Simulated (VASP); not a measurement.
# Er (P6_3/mmc) in VASP: single point with PBE

Aim: the single point of Er with PBE.

Program: VASP 6.6.1. These are calculated values, not measurements. Logs are shortened: lines on timing, memory, paths and dates and some standing lists are left out, and cuts for length are marked.

### Step 1. The cell of the first run

The structure is hexagonal, space group P6_3/mmc (No. 194). The conventional cell has a = 3.693 Å, b = 3.693 Å, c = 5.877 Å, α = 90.00°, β = 90.00°, γ = 120.00°. Within 4.8 Å of Er (site symmetry -6m2) lie 12 Er at 3.63 to 3.69 Å.

### Step 2. Single point, PBE, collinear spin, ferromagnetic start

Contents of INCAR:

```
ALGO = Normal ; EDIFF = 1E-7
ENCUT = 520 ; GGA = PE
ISIF = 2 ; ISMEAR = -1
ISPIN = 2 ; LASPH = True
LCHARG = False ; LMAXMIX = 6
LORBIT = 11 ; LREAL = False
LWAVE = False ; MAGMOM = 3 3
NBANDS = 33 ; NELM = 150
PREC = Accurate ; SIGMA = 0.05
```

Contents of KPOINTS:

```
k-points
0
Gamma
  11 11 6
```

Contents of POSCAR:

```
Er
1.0
    3.6925847051      0.0000000000      0.0000000000
   -1.8462923526      3.1978721602      0.0000000000
    0.0000000000      0.0000000000      5.8765874022
Er
2
Direct
    0.3333333333      0.6666666667      0.2500000000
    0.6666666667      0.3333333333      0.7500000000
```

Potentials or basis: VASP PAW PBE potentials, release 64 (Er).

Run with:

```sh
$ cat potpaw_PBE.64/Er/POTCAR > POTCAR
$ mpirun -np 1 vasp_std > vasp.out
```

OUTCAR:

```text
EDIFF = 1E-7
   ENCUT = 520
   GGA = PE
   ISIF = 2
   ISMEAR = -1
   ISPIN = 2
   LASPH = True
   LORBIT = 11
   LREAL = False
   NELM = 150
   PREC = Accurate

 ion  position               nearest neighbor table
   1  0.333  0.667  0.250-   2 3.63   2 3.63   2 3.63   2 3.63   2 3.63   2 3.63
   2  0.667  0.333  0.750-   1 3.63   1 3.63   1 3.63   1 3.63   1 3.63   1 3.63

  LATTYP: Found a hexagonal cell.
 ALAT       =     3.6925847051
 C/A-ratio  =     1.5914563569

  Lattice vectors:

 A1 = (   3.6925847051,   0.0000000000,   0.0000000000)
 A2 = (  -1.8462923526,   3.1978721602,   0.0000000000)
 A3 = (   0.0000000000,   0.0000000000,   5.8765874022)

Analysis of symmetry for initial positions (statically):
=====================================================================
 Subroutine PRICEL returns:
 Original cell was already a primitive cell.

 Routine SETGRP: Setting up the symmetry group for a
 hexagonal supercell.

 Subroutine GETGRP returns: Found 24 space group operations
 (whereof 12 operations were pure point group operations)
 out of a pool of 24 trial point group operations.

The static configuration has the point symmetry D_3d.
 The point group associated with its full space group is D_6h.

Analysis of symmetry for dynamics (positions and initial velocities):
=====================================================================
 Subroutine PRICEL returns:
 Original cell was already a primitive cell.

 Routine SETGRP: Setting up the symmetry group for a
 hexagonal supercell.

 Subroutine GETGRP returns: Found 24 space group operations
 (whereof 12 operations were pure point group operations)
 out of a pool of 24 trial point group operations.

The dynamic configuration has the point symmetry D_3d.
 The point group associated with its full space group is D_6h.

Analysis of structural, dynamic, and magnetic symmetry:
=====================================================================
 Subroutine PRICEL returns:
 Original cell was already a primitive cell.

 Routine SETGRP: Setting up the symmetry group for a
 hexagonal supercell.

 Subroutine GETGRP returns: Found 24 space group operations
 (whereof 12 operations were pure point group operations)
 out of a pool of 24 trial point group operations.

The overall configuration has the point symmetry D_3d.
 The point group associated with its full space group is D_6h.

 Subroutine INISYM returns: Found 24 space group operations
 (whereof 12 operations are pure point group operations),
 and found     1 'primitive' translations

----------------------------------------------------------------------------------------

                                     Primitive cell

  volume of cell :      69.3932

  direct lattice vectors                    reciprocal lattice vectors
     3.692584705  0.000000000  0.000000000     0.270813016  0.156353968  0.000000000
    -1.846292353  3.197872160  0.000000000     0.000000000  0.312707935  0.000000000
     0.000000000  0.000000000  5.876587402     0.000000000  0.000000000  0.170166788

  length of vectors
     3.692584705  3.692584705  5.876587402     0.312707935  0.312707935  0.170166788

  position of ions in fractional coordinates (direct lattice)
     0.333333333  0.666666667  0.250000000
     0.666666667  0.333333333  0.750000000

  ion indices of the primitive-cell ions
   primitive index   ion index
                 1           1
                 2           2

----------------------------------------------------------------------------------------

 KPOINTS: k-points

Automatic generation of k-mesh.
 Grid dimensions read from file:
 generate k-points for:   11   11    6

 Generating k-lattice:

  Cartesian coordinates                     Fractional coordinates (reciprocal lattice)
     0.024619365  0.014213997  0.000000000     0.090909091  0.000000000  0.000000000
     0.000000000  0.028427994  0.000000000     0.000000000  0.090909091  0.000000000
     0.000000000  0.000000000  0.028361131     0.000000000  0.000000000  0.166666667

  Length of vectors
     0.028427994  0.028427994  0.028361131

  Shift w.r.t. Gamma in fractional coordinates (k-lattice)
     0.000000000  0.000000000  0.000000000

 Subroutine IBZKPT returns following result:
 ===========================================

 Found     64 irreducible k-points:

 Following reciprocal coordinates:
            Coordinates               Weight
  0.000000  0.000000  0.000000      1.000000
  0.090909  0.000000  0.000000      6.000000
  0.181818  0.000000  0.000000      6.000000
  0.272727  0.000000  0.000000      6.000000
  0.363636 -0.000000  0.000000      6.000000
  0.454545  0.000000  0.000000      6.000000
[... 16 lines left out ...]
  0.090909  0.090909  0.166667     12.000000
  0.181818  0.090909  0.166667     24.000000
 [... further k-points ...]
   k-points           NKPTS =     64   k-points in BZ     NKDIM =     64   number of bands    NBANDS=     33
   number of dos      NEDOS =    301   number of ions     NIONS =      2
   total plane-waves  NPLWV =  37632
   dimension x,y,z NGX =    28 NGY =   28 NGZ =   48
   dimension x,y,z NGXF=    56 NGYF=   56 NGZF=   96
   ions per type =               2
   NGX,Y,Z   is equivalent  to a cutoff of  12.61, 12.61, 13.58 a.u.
   NGXF,Y,Z  is equivalent  to a cutoff of  25.21, 25.21, 27.16 a.u.
 SYSTEM =  unknown system
   PREC   = accura    normal or accurate (medium, high low for compatibility)
   ISTART =      0    job   : 0-new  1-cont  2-samecut
   ICHARG =      2    charge: 1-file 2-atom 10-const
   ISPIN  =      2    spin polarized calculation?
   LNONCOLLINEAR =      F non collinear calculations
   LSORBIT =      F    spin-orbit coupling
   LASPH  =      T    aspherical Exc in radial PAW
   ENCUT  =  520.0 eV  38.22 Ry    6.18 a.u.   6.87  6.87 10.93*2*pi/ulx,y,z
   NELM   =    150;   NELMIN=  2; NELMDL= -5     # of ELM steps
   EDIFF  = 0.1E-06   stopping-criterion for ELM
   LREAL  =      F    real-space projection
   EDIFFG = 0.1E-05   stopping-criterion for IOM
   NSW    =      0    number of steps for IOM
   IBRION =     -1    ionic relax: 0-MD 1-quasi-New 2-CG
   NFREE  =      0    steps in history (QN), initial steepest desc. (CG)
   ISIF   =      2    stress and relaxation
   ISYM   =      2    0-nonsym 1-usesym 2-fastsym
   POTIM  = 0.5000    time-step for ionic-motion
   TEBEG  =    0.0;   TEEND  =   0.0 temperature during run
   PSTRESS=    0.0 pullay stress
   NELECT =      44.0000    total number of electrons
   NUPDOWN=      -1.0000    fix difference up-down
   EMIN   =  10.00;   EMAX   =-10.00  energy-range for DOS
   EFERMI =   0.00;   METHOD = LEGACY
   ISMEAR =    -1;   SIGMA  =   0.05  broadening in eV -4-tet -1-fermi 0-gaus
   EFERMI_NEDOS =   21; number of points for ismear=-14 and -15
   IALGO  =     38    algorithm
   IMIX   =      4    mixing-type and parameters
     AMIX     =   0.40;   BMIX     =  1.00
     AMIX_MAG =   1.60;   BMIX_MAG =  1.00
  volume/ion in A,a.u.               =      34.70       234.14
  Fermi-wavevector in a.u.,A,eV,Ry     =   1.406437  2.657780 26.913190  1.978064
  Thomas-Fermi vector in A             =   2.528797
   LORBIT       =     11    0 simple, 1 ext, 2 COOP (PROOUT), +10 PAW based schemes
   GGA     = PE    functional components
   LHFCALC =     F    Hartree Fock is set to
   AEXX    =    0.0000 exact exchange contribution
   IVDW    =     0    specifies the selected vdW correction
   LEPSILON=     F    determine dielectric tensor
   LRPA    =     F    only Hartree local field effects (RPA)
 spin polarized calculation
  energy-cutoff  :      520.00
  volume of cell :       69.39
 maximum number of plane-waves:      1886
 NGX is ok and might be reduce to    28

 number of electron      44.0000001 magnetization       5.3246060

 Free energy of the ion-electron system (eV)
  ---------------------------------------------------
  ext. energy  EPLUGINS =         0.00000000
  ---------------------------------------------------
  free energy    TOTEN  =       -10.26158462 eV

  energy without entropy =      -10.11008002  energy(sigma->0) =      -10.18583232

 E-fermi :   2.0635     XC(G=0):  -9.6376

 val. band max:        2.0625017759   @ k =   0.1818   0.1818   0.0000
 cond. band min:       2.0638684642   @ k =   0.2727   0.1818   0.0000
 fundamental gap:      0.0013666883
 Fermi energy:         2.0634966205

 spin component 1

 k-point     1 :       0.0000    0.0000    0.0000
  band No.  band energies     occupation
      1     -47.5998      1.00000
      2     -47.5703      1.00000
      3     -21.8953      1.00000
      4     -21.5589      1.00000
      5     -21.5589      1.00000
      6     -21.4916      1.00000
[... 25 lines left out ...]
     32       5.5941      0.00000
     33       7.6015      0.00000

 k-point     2 :       0.0909    0.0000    0.0000
  band No.  band energies     occupation
      1     -47.5981      1.00000
      2     -47.5696      1.00000
      3     -21.8838      1.00000
      4     -21.5832      1.00000
      5     -21.5670      1.00000
      6     -21.5173      1.00000
[... 25 lines left out ...]
     32       5.4104      0.00000
     33       7.7893      0.00000
[... 754 lines left out ...]
     32       5.7718      0.00000
     33       7.8730      0.00000

 k-point    24 :       0.1818    0.0909    0.1667
  band No.  band energies     occupation
      1     -47.5875      1.00000
      2     -47.5680      1.00000
      3     -21.8141      1.00000
      4     -21.6776      1.00000
      5     -21.6588      1.00000
      6     -21.5950      1.00000
[... 25 lines left out ...]
     32       6.2222      0.00000
     33       7.9704      0.00000

 [... further k-points ...]

 spin component 2

 k-point     1 :       0.0000    0.0000    0.0000
  band No.  band energies     occupation
      1     -46.4789      1.00000
      2     -46.4467      1.00000
      3     -21.1265      1.00000
      4     -20.7347      1.00000
      5     -20.7347      1.00000
      6     -20.6627      1.00000
[... 25 lines left out ...]
     32       5.8917      0.00000
     33       7.8993      0.00000

 k-point     2 :       0.0909    0.0000    0.0000
  band No.  band energies     occupation
      1     -46.4770      1.00000
      2     -46.4460      1.00000
      3     -21.1142      1.00000
      4     -20.7610      1.00000
      5     -20.7435      1.00000
      6     -20.6904      1.00000
[... 25 lines left out ...]
     32       5.7019      0.00000
     33       8.0513      0.00000
[... 754 lines left out ...]
     32       6.1474      0.00000
     33       8.1940      0.00000

 k-point    24 :       0.1818    0.0909    0.1667
  band No.  band energies     occupation
      1     -46.4655      1.00000
      2     -46.4442      1.00000
      3     -21.0364      1.00000
      4     -20.8658      1.00000
      5     -20.8450      1.00000
      6     -20.7750      1.00000
[... 25 lines left out ...]
     32       6.6317      0.00000
     33       8.2982      0.00000

 [... further k-points ...]

------------------------ aborting loop because EDIFF is reached ----------------------------------------

  FORCE on cell =-STRESS in cart. coord.  units (eV):
  Direction    XX          YY          ZZ          XY          YZ          ZX
  --------------------------------------------------------------------------------------
  -------------------------------------------------------------------------------------
  Total       -0.0346467     -0.0346467     -0.0088517      0.0000000      0.0000000      0.0000000
  in kB       -0.7999374     -0.7999374     -0.2043717      0.0000000      0.0000000      0.0000000
  external PRESSURE =      -0.6014155 kB  Pullay stress =       0.0000000 kB

 VOLUME and BASIS-vectors are now :
 -----------------------------------------------------------------------------
  energy-cutoff  :      520.00
  volume of cell :       69.39
      direct lattice vectors                 reciprocal lattice vectors
     3.692584705  0.000000000  0.000000000     0.270813016  0.156353968  0.000000000
    -1.846292353  3.197872160  0.000000000     0.000000000  0.312707935  0.000000000
     0.000000000  0.000000000  5.876587402     0.000000000  0.000000000  0.170166788

 POSITION                                       TOTAL-FORCE (eV/Angst)
 -----------------------------------------------------------------------------------
     -0.00000      2.13191      1.46915         0.000000     -0.000000      0.000000
      1.84629      1.06596      4.40744        -0.000000      0.000000      0.000000
 -----------------------------------------------------------------------------------
    total drift:                                0.000000     -0.000000      0.000000

  FREE ENERGIE OF THE ION-ELECTRON SYSTEM (eV)
  ---------------------------------------------------
  free  energy   TOTEN  =       -10.2615846189 eV

  energy  without entropy=      -10.1100800159  energy(sigma->0) =      -10.18583232

 total charge

# of ion       s       p       d       f       tot
--------------------------------------------------
    1        2.132   5.756   0.350  11.365  19.603
    2        2.132   5.756   0.350  11.365  19.603
--------------------------------------------------
tot          4.264  11.511   0.700  22.730  39.205

 magnetization (x)

# of ion       s       p       d       f       tot
--------------------------------------------------
    1        0.002  -0.009   0.064   2.435   2.492
    2        0.002  -0.009   0.064   2.435   2.492
--------------------------------------------------
tot          0.005  -0.019   0.128   4.869   4.984
```

Wall time 16 min (1 thread of AMD EPYC 7R13 (Zen 3), shared host); peak memory 0.35 GiB.

What came out:

```
Free energy                                           : -10.2616 eV
Pressure                                              : -0.1 GPa
Net moment                                            : 5.32 μB per cell
Site moments                                          : Er +2.49 μB
Valence electrons inside the program's atomic spheres : Er 19.60
```

Caveat: the magnetic or orbital state may not be the lowest; spin-orbit coupling is left out, which moves the levels of the heavy elements; semilocal functionals describe open f shells poorly, which spoils levels, moments and volumes. The state reached can hang on the start; a lower one may exist.
